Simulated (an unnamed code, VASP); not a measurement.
**BN in VASP and in the unnamed code**

INCAR

```
PREC = Accurate
ENCUT = 520
EDIFF = 1E-7
ISMEAR = 0
SIGMA = 0.02
LREAL = F
LASPH = T
NELM = 120
ALGO = Normal
ISIF = 2
LWAVE = F
LCHARG = F
GGA = CA
IBRION = 2
NSW = 60
EDIFFG = -0.002
GGA_COMPAT = F
NELMIN = 4
```

File KPOINTS:

```
regular mesh
0
Gamma
  9 9 6
```

File POSCAR:

```
BN
1.0
    2.5206985218      0.0000000000      0.0000000000
   -1.2603492609      2.1829889551      0.0000000000
    0.0000000000      0.0000000000      4.2369422297
B N
2 2
Direct
    0.3333333333      0.6666666667     -0.0002237443
    0.6666666667      0.3333333333      0.4997762557
    0.3333333333      0.6666666667      0.3742237443
    0.6666666667      0.3333333333      0.8742237443
```

Input for the unnamed code:

```yaml
crystal:
  lattice:
    - [2.5206985218, 0.0, 0.0]
    - [-1.2603492609, 2.1829889551, 0.0]
    - [0.0, 0.0, 4.2369422297]
  atoms:
    - { symbol: B, position: [0.3333333333, 0.6666666667, -0.0002237443] }
    - { symbol: B, position: [0.6666666667, 0.3333333333, 0.4997762557] }
    - { symbol: "N", position: [0.3333333333, 0.6666666667, 0.3742237443] }
    - { symbol: "N", position: [0.6666666667, 0.3333333333, 0.8742237443] }
basis:
  ecutwfc: 420
kpoints:
  mp_grid: { grid: [9, 9, 6] }
hamiltonian:
  xc: lda
  pseudopotentials: { kind: paw, paw: { folder: soft_1 } }
scf:
  occupations: { method: gaussian, width: 0.02 }
output:
  forces: true
  stress: true
  eigenvalues: true
relax:
  adjacent_minimum: "off"
  f_tol: 0.002
  max_steps: 40
```

Change from the starting cell: strained cell.

Alike in both runs: task relaxation of the atoms; functional LDA; k mesh 9 × 9 × 6; occupations gaussian, width 0.02 eV; no spin polarisation.

|  | VASP | unnamed code |
| --- | --- | --- |
| version | VASP 6.6.1 | unnamed code |
| potentials or method | VASP PAW LDA potentials, release 64 (B, N), cutoff 520 eV | scalar-relativistic, plane waves, PAW |
| valence electrons in the cell | 16 | 16 |

```tsv
	VASP	unnamed code	unnamed code less VASP
gap on the k mesh at the Fermi level, each at its own relaxed structure (eV)	4.87	4.89	+0.027
```

LDA's correlation is that of Perdew and Zunger in VASP and of Perdew and Wang (1992) in the unnamed code. The unnamed code's warnings: stress scf threshold loose.

Run times:

- unnamed code: 0.95 s of wall time on 4 threads of an Intel Xeon Platinum 8259CL (Skylake/Cascade Lake), started by `dft run input.yaml --threads 4 --pin off --max-ram 10240MiB --backend cpu --events-out ev --progress --plain --runs-dir out`.

Each run was timed once on a shared host, so it is rough. The unnamed code's time covers its whole relaxation, of 2 steps. The unnamed code was a development build.
